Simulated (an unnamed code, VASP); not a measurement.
Two plane-wave programs on Si7Ge

```
CELL_PARAMETERS angstrom
5.35677 0.00000 0.00000
0.00000 5.35677 0.00000
0.00000 0.00000 5.35677
ATOMIC_POSITIONS crystal
Si 0.25249 0.25249 0.25249
Si 0.00000 0.50000 0.50000
Si 0.50000 0.50000 0.00000
Si 0.50000 0.00000 0.50000
Si 0.74751 0.25249 0.74751
Si 0.74751 0.74751 0.25249
Si 0.25249 0.74751 0.74751
Ge 0.00000 0.00000 0.00000
```

Alike in both runs: task single point; functional r2SCAN; k mesh 4 × 4 × 4; no spin polarisation.

|  | VASP | unnamed code |
| --- | --- | --- |
| version | VASP 6.6.1 | unnamed code |
| potentials or method | VASP PAW PBE potentials, release 64 (Si, Ge_d) | plane waves, PAW |
| plane-wave cutoff (eV) | 520 | 500 |
| occupations | gaussian, width 0.01 eV | fixed |
| valence electrons in the cell | 42 | 42 |

|  | VASP | unnamed code | unnamed code less VASP |
| --- | --- | --- | --- |
| gap on the k mesh at the Fermi level (eV) | 0.47 | 0.46 | -0.012 |
| pressure (GPa) | 6.4 | 6.7 | +0.21 |
| rms of the force components (eV/Å) | 0.002 | 0.006 | +0.0045 |

VASP's potentials were made for PBE, not for r2SCAN. Atom by atom the forces differ by 0.008 eV/Å (rms over components).

Run times:

|  | VASP | unnamed code |
| --- | --- | --- |
| wall time | not given | 7.4 s |
| run on | 1 core | 2 threads |
| processor | AMD EPYC 9R45 (Zen 5) | Arm Neoverse V2 |
| launch command | `mpirun -np 1 vasp_std > vasp.out` | `dft run input.yaml --threads 2 --pin off --max-ram 3686MiB --backend cpu --events-out ev --progress --plain --runs-dir out` |

Each run was timed once on a shared host, so it is rough. A run may also have computed things that aren't shown. The unnamed code was a development build. These times show the scale of the cost.
